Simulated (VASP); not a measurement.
# Te2Mo in VASP: further runs

Te2Mo is run at these levels: revPBE+D4, r2SCAN+U; tasks: relaxation of cell and atoms, single point.

Program: VASP 6.6.1. These are calculated values, not measurements. Logs are shortened: lines on timing, memory, paths and dates and some standing lists are left out, and cuts for length are marked.

**1. The cell of the first run**

The cell holds a slab with vacuum, 9 atoms: a = 3.562 Å, b = 3.562 Å, c = 31.563 Å, α = 90.00°, β = 90.00°, γ = 120.00°.

**2. Relaxation of cell and atoms, revPBE+D4**

The input, INCAR:

```
SYSTEM = Te2Mo
ALGO = Normal ; EDIFF = 1E-6
EDIFFG = -0.01 ; ENCUT = 600
GGA = RE ; IBRION = 2
ISIF = 3 ; ISMEAR = -1
IVDW = 13 ; LASPH = .True.
LCHARG = .False. ; LREAL = .False.
LWAVE = .False. ; NELM = 100
NSW = 60 ; PREC = Accurate
SIGMA = 0.05
```

The input, KPOINTS:

```
k-points
0
Gamma
  9 9 1
  0 0 0
```

The input, POSCAR:

```
Te2Mo
1.0
    3.5624185427      0.0000000000      0.0000000000
   -1.7812092714      3.0851449569      0.0000000000
    0.0000000000      0.0000000000     31.5632657400
Te Mo
6 3
Direct
    0.0000000000      0.0000000000      0.0567620800
    0.3333333333      0.6666666667      0.2889862200
    0.3333333333      0.6666666667      0.8244042500
    0.3333333333      0.6666666667      0.1755957500
    0.3333333333      0.6666666667      0.7110137800
    0.0000000000      0.0000000000      0.9432379200
    0.3333333333      0.6666666667      0.0000000000
    0.0000000000      0.0000000000      0.2323060100
    0.0000000000      0.0000000000      0.7676939900
```

Potentials or basis: VASP PAW PBE potentials, release 64 (Te, Mo_sv).

Run with:

```
> cat potpaw_PBE.64/Te/POTCAR potpaw_PBE.64/Mo_sv/POTCAR > POTCAR
> mpirun -np 1 vasp_std > vasp.out
```

OUTCAR:

```text
SYSTEM = Te2Mo
   EDIFF = 1E-6
   EDIFFG = -0.01
   ENCUT = 600
   GGA = RE
   IBRION = 2
   ISIF = 3
   ISMEAR = -1
   IVDW = 13
   LASPH = .True.
   LREAL = .False.
   NELM = 100
   NSW = 60
   PREC = Accurate

 ion  position               nearest neighbor table
   1  0.000  0.000  0.057-   7 2.73   7 2.73   7 2.73   6 3.58
   2  0.333  0.667  0.289-   8 2.73   8 2.73   8 2.73   4 3.58
   3  0.333  0.667  0.824-   9 2.73   9 2.73   9 2.73   5 3.58
   4  0.333  0.667  0.176-   8 2.73   8 2.73   8 2.73   2 3.58
   5  0.333  0.667  0.711-   9 2.73   9 2.73   9 2.73   3 3.58
   6  0.000  0.000  0.943-   7 2.73   7 2.73   7 2.73   1 3.58
   7  0.333  0.667  0.000-   1 2.73   6 2.73   1 2.73   6 2.73   1 2.73   6 2.73
   8  0.000  0.000  0.232-   2 2.73   2 2.73   2 2.73   4 2.73   4 2.73   4 2.73
   9  0.000  0.000  0.768-   5 2.73   5 2.73   5 2.73   3 2.73   3 2.73   3 2.73

  LATTYP: Found a hexagonal cell.
 ALAT       =     3.5624185427
 C/A-ratio  =     8.8600666546

  Lattice vectors:

 A1 = (   3.5624185427,   0.0000000000,   0.0000000000)
 A2 = (  -1.7812092714,   3.0851449569,   0.0000000000)
 A3 = (   0.0000000000,   0.0000000000,  31.5632657400)

Analysis of symmetry for initial positions (statically):
=====================================================================
 Subroutine PRICEL returns:
 Original cell was already a primitive cell.

 Routine SETGRP: Setting up the symmetry group for a
 hexagonal supercell.

 Subroutine GETGRP returns: Found 12 space group operations
 (whereof 12 operations were pure point group operations)
 out of a pool of 24 trial point group operations.

The static configuration has the point symmetry D_3h.

Analysis of symmetry for dynamics (positions and initial velocities):
=====================================================================
 Subroutine PRICEL returns:
 Original cell was already a primitive cell.

 Routine SETGRP: Setting up the symmetry group for a
 hexagonal supercell.

 Subroutine GETGRP returns: Found 12 space group operations
 (whereof 12 operations were pure point group operations)
 out of a pool of 24 trial point group operations.

The dynamic configuration has the point symmetry D_3h.

 Subroutine INISYM returns: Found 12 space group operations
 (whereof 12 operations are pure point group operations),
 and found     1 'primitive' translations

----------------------------------------------------------------------------------------

                                     Primitive cell

  volume of cell :     346.8985

  direct lattice vectors                    reciprocal lattice vectors
     3.562418543  0.000000000  0.000000000     0.280708173  0.162066939  0.000000000
    -1.781209271  3.085144957  0.000000000     0.000000000  0.324133878  0.000000000
     0.000000000  0.000000000 31.563265740     0.000000000  0.000000000  0.031682400

  length of vectors
     3.562418543  3.562418543 31.563265740     0.324133878  0.324133878  0.031682400

  position of ions in fractional coordinates (direct lattice)
     0.000000000  0.000000000  0.056762080
     0.333333333  0.666666667  0.288986220
     0.333333333  0.666666667  0.824404250
     0.333333333  0.666666667  0.175595750
     0.333333333  0.666666667  0.711013780
     0.000000000  0.000000000  0.943237920
     0.333333333  0.666666667  0.000000000
     0.000000000  0.000000000  0.232306010
     0.000000000  0.000000000  0.767693990

  ion indices of the primitive-cell ions
   primitive index   ion index
                 1           1
                 2           2
                 3           3
                 4           4
                 5           5
                 6           6
                 7           7
                 8           8
                 9           9

----------------------------------------------------------------------------------------

 KPOINTS: k-points

Automatic generation of k-mesh.
 Grid dimensions read from file:
 generate k-points for:    9    9    1

 Generating k-lattice:

  Cartesian coordinates                     Fractional coordinates (reciprocal lattice)
     0.031189797  0.018007438  0.000000000     0.111111111  0.000000000  0.000000000
     0.000000000  0.036014875  0.000000000     0.000000000  0.111111111  0.000000000
     0.000000000  0.000000000  0.031682400     0.000000000  0.000000000  1.000000000

  Length of vectors
     0.036014875  0.036014875  0.031682400

  Shift w.r.t. Gamma in fractional coordinates (k-lattice)
     0.000000000  0.000000000  0.000000000

 Subroutine IBZKPT returns following result:
 ===========================================

 Found     12 irreducible k-points:

 Following reciprocal coordinates:
            Coordinates               Weight
  0.000000  0.000000  0.000000      1.000000
  0.111111  0.000000  0.000000      6.000000
  0.222222  0.000000  0.000000      6.000000
  0.333333  0.000000  0.000000      6.000000
  0.444444  0.000000  0.000000      6.000000
  0.111111  0.111111  0.000000      6.000000
  0.222222  0.111111  0.000000     12.000000
  0.333333  0.111111  0.000000     12.000000
  0.444444  0.111111  0.000000      6.000000
  0.222222  0.222222  0.000000      6.000000
  0.333333  0.222222  0.000000     12.000000
  0.333333  0.333333  0.000000      2.000000
   k-points           NKPTS =     12   k-points in BZ     NKDIM =     12   number of bands    NBANDS=     46
   number of dos      NEDOS =    301   number of ions     NIONS =      9
   total plane-waves  NPLWV = 197568
   dimension x,y,z NGX =    28 NGY =   28 NGZ =  252
   dimension x,y,z NGXF=    56 NGYF=   56 NGZF=  504
   ions per type =               6   3
   NGX,Y,Z   is equivalent  to a cutoff of  13.07, 13.07, 13.27 a.u.
   NGXF,Y,Z  is equivalent  to a cutoff of  26.13, 26.13, 26.55 a.u.
 SYSTEM =  Te2Mo
   PREC   = accura    normal or accurate (medium, high low for compatibility)
   ISTART =      0    job   : 0-new  1-cont  2-samecut
   ICHARG =      2    charge: 1-file 2-atom 10-const
   ISPIN  =      1    spin polarized calculation?
   LNONCOLLINEAR =      F non collinear calculations
   LSORBIT =      F    spin-orbit coupling
   LASPH  =      T    aspherical Exc in radial PAW
   ENCUT  =  600.0 eV  44.10 Ry    6.64 a.u.   7.12  7.12 63.04*2*pi/ulx,y,z
   NELM   =    100;   NELMIN=  2; NELMDL= -5     # of ELM steps
   EDIFF  = 0.1E-05   stopping-criterion for ELM
   LREAL  =      F    real-space projection
   EDIFFG = -.1E-01   stopping-criterion for IOM
   NSW    =     60    number of steps for IOM
   IBRION =      2    ionic relax: 0-MD 1-quasi-New 2-CG
   NFREE  =      1    steps in history (QN), initial steepest desc. (CG)
   ISIF   =      3    stress and relaxation
   ISYM   =      2    0-nonsym 1-usesym 2-fastsym
   POTIM  = 0.5000    time-step for ionic-motion
   TEBEG  =    0.0;   TEEND  =   0.0 temperature during run
   PSTRESS=    0.0 pullay stress
   NELECT =      78.0000    total number of electrons
   NUPDOWN=      -1.0000    fix difference up-down
   EMIN   =  10.00;   EMAX   =-10.00  energy-range for DOS
   EFERMI =   0.00;   METHOD = LEGACY
   ISMEAR =    -1;   SIGMA  =   0.05  broadening in eV -4-tet -1-fermi 0-gaus
   EFERMI_NEDOS =   21; number of points for ismear=-14 and -15
   IALGO  =     38    algorithm
   IMIX   =      4    mixing-type and parameters
     AMIX     =   0.40;   BMIX     =  1.00
     AMIX_MAG =   1.60;   BMIX_MAG =  1.00
  volume/ion in A,a.u.               =      38.54       260.11
  Fermi-wavevector in a.u.,A,eV,Ry     =   0.995495  1.881212 13.483501  0.991009
  Thomas-Fermi vector in A             =   2.127518
   LORBIT       =      0    0 simple, 1 ext, 2 COOP (PROOUT), +10 PAW based schemes
   GGA     = RE    functional components
   LHFCALC =     F    Hartree Fock is set to
   AEXX    =    0.0000 exact exchange contribution
   IVDW    =    13    specifies the selected vdW correction
   LEPSILON=     F    determine dielectric tensor
   LRPA    =     F    only Hartree local field effects (RPA)
 conjugate gradient relaxation of ions
 non-spin polarized calculation
  energy-cutoff  :      600.00
  volume of cell :      346.90
 maximum number of plane-waves:     11649
   NGX = 15   NGY = 15   NGZ =127

--------------------------------------- Ionic step        1  -------------------------------------------

 number of electron      78.0000002 magnetization

 Free energy of the ion-electron system (eV)
  ---------------------------------------------------
  ext. energy  EPLUGINS =         0.00000000
  ---------------------------------------------------
  free energy    TOTEN  =       -50.88624727 eV

  energy without entropy =      -50.88623954  energy(sigma->0) =      -50.88624341

------------------------ aborting loop because EDIFF is reached ----------------------------------------

  DFT-D4 for vdW energy calculation

  Edisp (eV):   -7.10463

  FORCE on cell =-STRESS in cart. coord.  units (eV):
  Direction    XX          YY          ZZ          XY          YZ          ZX
  --------------------------------------------------------------------------------------
  -------------------------------------------------------------------------------------
  Total      -4.35817    -4.35817    -1.42662     0.00000     0.00000     0.00000
  in kB     -20.12855   -20.12855    -6.58895     0.00000     0.00000     0.00000
  external pressure =      -15.62 kB  Pullay stress =        0.00 kB
[... 118 lines left out ...]
  FREE ENERGIE OF THE ION-ELECTRON SYSTEM (eV)
  ---------------------------------------------------
  free  energy   TOTEN  =       -58.0660010821 eV

  energy  without entropy=      -58.0659972318  energy(sigma->0) =      -58.06599916

 E-fermi :   5.2059     XC(G=0):  -7.7982

 val. band max:        4.8664556748   @ k =   0.0000   0.0000   0.0000
 cond. band min:       5.5930427207   @ k =   0.2222   0.2222   0.0000
 fundamental gap:      0.7265870459
 Fermi energy:         5.2059445318

 k-point     1 :       0.0000    0.0000    0.0000
  band No.  band energies     occupation
      1     -56.0318      2.00000
      2     -56.0318      2.00000
      3     -56.0304      2.00000
      4     -30.2179      2.00000
      5     -30.2179      2.00000
      6     -30.2144      2.00000
[... 577 lines left out ...]
     45       6.8158      0.00000
     46       7.1506      0.00000

[... ionic steps 4 to 26 ...]

--------------------------------------- Ionic step       27  -------------------------------------------

 number of electron      78.0000000 magnetization

------------------------ aborting loop because EDIFF is reached ----------------------------------------

  DFT-D4 for vdW energy calculation

  Edisp (eV):   -7.76733
[... 83 lines left out ...]
  energy  without entropy=      -58.2819875477  energy(sigma->0) =      -58.28202465

--------------------------------------- Ionic step       29  -------------------------------------------

 number of electron      78.0000000 magnetization

 Free energy of the ion-electron system (eV)
  ---------------------------------------------------
  ext. energy  EPLUGINS =         0.00000000
  ---------------------------------------------------
  free energy    TOTEN  =       -50.51204553 eV

  energy without entropy =      -50.51197121  energy(sigma->0) =      -50.51200837

 E-fermi :   5.1693     XC(G=0):  -7.8090

 val. band max:        4.8277489961   @ k =   0.0000   0.0000   0.0000
 cond. band min:       5.5597453563   @ k =   0.2222   0.2222   0.0000
 fundamental gap:      0.7319963602
 Fermi energy:         5.1693334448

 k-point     1 :       0.0000    0.0000    0.0000
  band No.  band energies     occupation
      1     -56.0673      2.00000
      2     -56.0667      2.00000
      3     -56.0667      2.00000
      4     -30.2502      2.00000
      5     -30.2502      2.00000
      6     -30.2481      2.00000
[... 617 lines left out ...]
  FREE ENERGIE OF THE ION-ELECTRON SYSTEM (eV)
  ---------------------------------------------------
  free  energy   TOTEN  =       -58.2820842812 eV

  energy  without entropy=      -58.2820099607  energy(sigma->0) =      -58.28204712

 reached required accuracy - stopping structural energy minimisation
```

Wall time 50 min (1 thread of Intel Xeon 6975P-C (Granite Rapids), shared host); peak memory 0.63 GiB.

What came out:

```
Free energy                           : -58.2821 eV
Relaxed cell                          : a = 3.488 Å, b = 3.488 Å, c = 29.338 Å, α = 90.00°, β = 90.00°, γ = 120.00°
Space group after relaxing (to 0.1 Å) : P-6m2 (No. 187)
Energy gained by relaxing             : 32.4 meV/atom
Ionic steps                           : 29
Largest force after relaxing          : 0.007 eV/Å
Band gap on the k mesh                : 0.73 eV (least direct gap 1.13 eV)
Dispersion energy per atom            : -0.863 eV
```

Forces in eV/Å, atoms in the order of the input:
```
Te   0.000  0.000  0.005
Te   0.000  0.000  0.004
Te   0.000  0.000 -0.005
Te   0.000  0.000  0.005
Te   0.000  0.000 -0.004
Te   0.000  0.000 -0.005
Mo   0.000  0.000  0.000
Mo   0.000  0.000  0.007
Mo   0.000  0.000 -0.007
```

The path:
```csv
step,energy change (eV),largest force (eV/Å),pressure (GPa),volume (Å³)
1,0.0000,0.2280,-1.56,346.90
2,-0.0530,0.7535,1.60,328.35
3,-0.0751,0.5628,0.42,334.66
4,-0.1198,0.1620,-0.15,331.17
5,-0.1201,0.1928,-0.11,331.45
6,-0.1436,0.1930,-0.15,329.55
7,-0.2083,0.1911,-0.24,323.83
8,-0.2855,0.1552,-0.15,312.28
9,-0.2870,0.1312,-0.10,309.83
10,-0.2873,0.1421,-0.12,310.80
11,-0.2811,0.3435,0.39,305.71
12,-0.2906,0.0821,0.07,308.85
13,-0.2906,0.0785,0.06,308.98
14,-0.2884,0.1665,-0.30,309.47
15,-0.2911,0.0353,-0.06,309.13
16,-0.2904,0.0777,0.19,308.14
17,-0.2912,0.0137,0.01,308.89
18,-0.2912,0.0128,0.00,308.90
19,-0.2912,0.0134,0.01,308.89
20,-0.2912,0.0115,0.00,308.98
21,-0.2912,0.0122,0.01,308.99
22,-0.2912,0.0111,-0.02,309.15
23,-0.2912,0.0107,-0.01,309.19
24,-0.2912,0.0134,-0.04,309.27
25,-0.2912,0.0109,-0.06,309.22
26,-0.2912,0.0107,-0.04,309.20
27,-0.2912,0.0108,-0.03,309.19
28,-0.2912,0.0151,0.04,308.92
29,-0.2912,0.0067,0.00,309.08
```

Final structure:
```yaml
crystal:
  lattice:
    - [3.48778, 0.00000, 0.00000]
    - [-1.74389, 3.02050, 0.00000]
    - [0.00000, 0.00000, 29.33849]
  atoms:
    - { symbol: Te, position: [0.00000, 0.00000, 0.06199] }
    - { symbol: Te, position: [0.33333, 0.66667, 0.29275] }
    - { symbol: Te, position: [0.33333, 0.66667, 0.83134] }
    - { symbol: Te, position: [0.33333, 0.66667, 0.16866] }
    - { symbol: Te, position: [0.33333, 0.66667, 0.70725] }
    - { symbol: Te, position: [0.00000, 0.00000, 0.93801] }
    - { symbol: Mo, position: [0.33333, 0.66667, 0.00000] }
    - { symbol: Mo, position: [0.00000, 0.00000, 0.23073] }
    - { symbol: Mo, position: [0.00000, 0.00000, 0.76927] }
```

Caveat: there is no dipole correction, which matters where the two faces differ; the relaxation moved the vacuum too, so the length across it says nothing of the material; the PAW data sets were made with another functional, which shifts forces and pressure a little; spin-orbit coupling is left out, which moves the levels of the heavy elements.

(Continued in part 2 of 2.)
